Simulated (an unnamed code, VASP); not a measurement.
**Two plane-wave programs on SbP5**

```
Sb P
1.0
     5.83321    0.00000    0.00000
    -2.91660    5.05171    0.00000
     0.00000    0.00000    4.79062
Sb P
1 5
Direct
  0.00000 0.00000 0.00000
  0.50000 0.00000 0.50000
  0.50000 0.50000 0.50000
  0.00000 0.50000 0.50000
  0.33333 0.66667 0.00000
  0.66667 0.33333 0.00000
```

Change from the starting cell: species swapped into the TmNi5 type (P6/mmm, No. 191).

Alike in both runs: task relaxation of cell and atoms; functional PBE; k mesh 3 × 3 × 4; occupations gaussian, width 0.1 eV; no spin polarisation.

|  | VASP | unnamed code |
| --- | --- | --- |
| version | VASP 6.6.1 | unnamed code |
| potentials or method | VASP PAW PBE potentials, release 64 (Sb, P) | scalar-relativistic, plane waves, PAW |
| plane-wave cutoff (eV) | 600 | 420 |
| valence electrons in the cell | 30 | 40 |

```tsv
	VASP	unnamed code	unnamed code less VASP
gap on the k mesh at the Fermi level, each at its own relaxed structure (eV)	none	none	-
relaxed volume (Å³/atom)	16.98	17.66	+0.674
relaxed length of the cell vector where the two differ most in proportion (Å)	4.280	5.151	+0.8711
```

A gap of «none» marks a metal or a gap that the smearing closes. One of these differences is far larger than is usual between the two programs; its cause wasn't traced. VASP's potentials hold 30 valence electrons a cell and the unnamed code's 40, so a difference there can come from the potentials and not from the codes.

The k mesh is coarse, so the values compare programs but aren't converged. Spin-orbit coupling is off throughout. Noted on VASP's run: the volume moved by over 15 %.

Time and hardware:

|  | VASP | unnamed code |
| --- | --- | --- |
| wall time | not given | 31 s |
| run on | 1 core | 1 thread |
| processor | Intel Xeon 6975P-C (Granite Rapids) | Intel Xeon at 2.7 GHz |
| launch command | `mpirun -np 1 vasp_std > vasp.out` | `dft run input.yaml --threads 1 --pin off --max-ram 2560MiB --backend cpu --events-out ev --progress --plain --runs-dir out` |

Each time is that of a single run on a shared host, so it is rough. The unnamed code's time covers its whole relaxation, of 9 steps. The unnamed code was a development build. These times show the scale of the cost.
